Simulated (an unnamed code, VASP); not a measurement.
One calculation of HfN, two programs

```
Hf N
1.0
     0.00000    2.25900    2.25900
     2.25900    0.00000    2.25900
     2.25900    2.25900    0.00000
Hf N
1 1
Direct
  0.00000 0.00000 0.00000
  0.44522 0.50000 0.50000
```

Change from the starting cell: all N atoms moved +0.175 Å, as atom 2 towards its neighbour atom 2 (N) at 3.195 Å.

Alike in both runs: task single point; functional r2SCAN; k mesh 18 × 18 × 18; occupations gaussian, width 0.15 eV; no spin polarisation.

|  | VASP | unnamed code |
| --- | --- | --- |
| version | VASP 6.6.1 | unnamed code |
| potentials or method | VASP PAW PBE potentials, release 64 (Hf_pv, N) | scalar-relativistic, plane waves, PAW |
| plane-wave cutoff (eV) | 520 | 500 |
| valence electrons in the cell | 15 | 31 |

VASP gave:

* gap on the k mesh at the Fermi level (eV): none
* pressure (GPa): 2.9
* traceless stress, the component that is largest in VASP (GPa): -3.82
* rms of the force components (eV/Å): 1.166

Q: Estimate the unnamed code's values.

A: gap on the k mesh at the Fermi level (eV): none; pressure (GPa): 5.4; traceless stress, the component that is largest in VASP (GPa): -3.84; rms of the force components (eV/Å): 1.169.

VASP's potentials were made for PBE, not for r2SCAN. Atom by atom the forces differ by 0.003 eV/Å (rms over components). A gap of «none» marks a metal or a gap that the smearing closes. VASP's potentials hold 15 valence electrons a cell and the unnamed code's 31, so a difference there can come from the potentials and not from the codes.

Neither program's run includes spin-orbit coupling.

Time and hardware:

- unnamed code: 125 s of wall time on 1 thread of an Intel Xeon at 2.5 GHz (Skylake/Cascade Lake), started by `dft run input.yaml --threads 1 --pin off --max-ram 2560MiB --backend cpu --events-out ev --progress --plain --runs-dir out`.

Each run was timed once on a shared host, so it is rough. A time includes anything else that the run computed. The unnamed code was a development build. These times show the scale of the cost.
